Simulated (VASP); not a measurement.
A run of VASP 6.6.1 is set up as follows.

File INCAR:

```
SYSTEM = Sn2PbO3
PREC = Accurate ; ENCUT = 600
EDIFF = 1E-7 ; ISMEAR = 0
SIGMA = 0.15 ; LREAL = .False.
LASPH = .True. ; NELM = 120
ALGO = Normal ; ISIF = 3
LWAVE = .False. ; LCHARG = .False.
GGA = PE ; IBRION = 2
NSW = 36 ; EDIFFG = -0.08
GGA_COMPAT = .False. ; NELMIN = 4
```

KPOINTS

```
regular mesh
0
Gamma
  3 3 2
  0 0 0
```

File POSCAR:

```
Sn2PbO3
1.0
    3.6348496100      0.0000000000      0.0000000000
    0.0000000000      3.6348496100      0.0000000000
    0.0000000000      0.0000000000      7.7292447400
Sn Pb O
2 1 3
Direct
    0.5000000000      0.5000000000      0.7365469900
    0.0000000000      0.0000000000      0.2648670100
    0.0000000000      0.0000000000      0.6217470200
    0.5000000000      0.0000000000      0.9998509900
    0.0000000000      0.5000000000      0.9998509900
    0.5000000000      0.5000000000      0.3771390000
```

Potentials or basis: VASP PAW PBE potentials, release 64 (Sn_d, Pb_d, O).

Run with:

```console
$ cat potpaw_PBE.64/Sn_d/POTCAR potpaw_PBE.64/Pb_d/POTCAR potpaw_PBE.64/O/POTCAR > POTCAR
$ mpirun -np 1 vasp_std > vasp.out
```

(1) Estimate the band gap on the k mesh.

(2) What does it give for the space group after relaxing (to 0.1 Å)?

## Answers

(1) 1.63 eV (least direct gap 1.64 eV).

(2) P4mm (No. 99).

Caveat: the k points lie up to 0.57 Å⁻¹ apart in the final cell; spin-orbit coupling is left out, which moves the levels of the heavy elements.

Cost: the PBE cell relaxation behind this (6 atoms in its input) needed 11 min (wall time) on one MPI rank of Intel Xeon 8481C. The host was shared with other jobs.
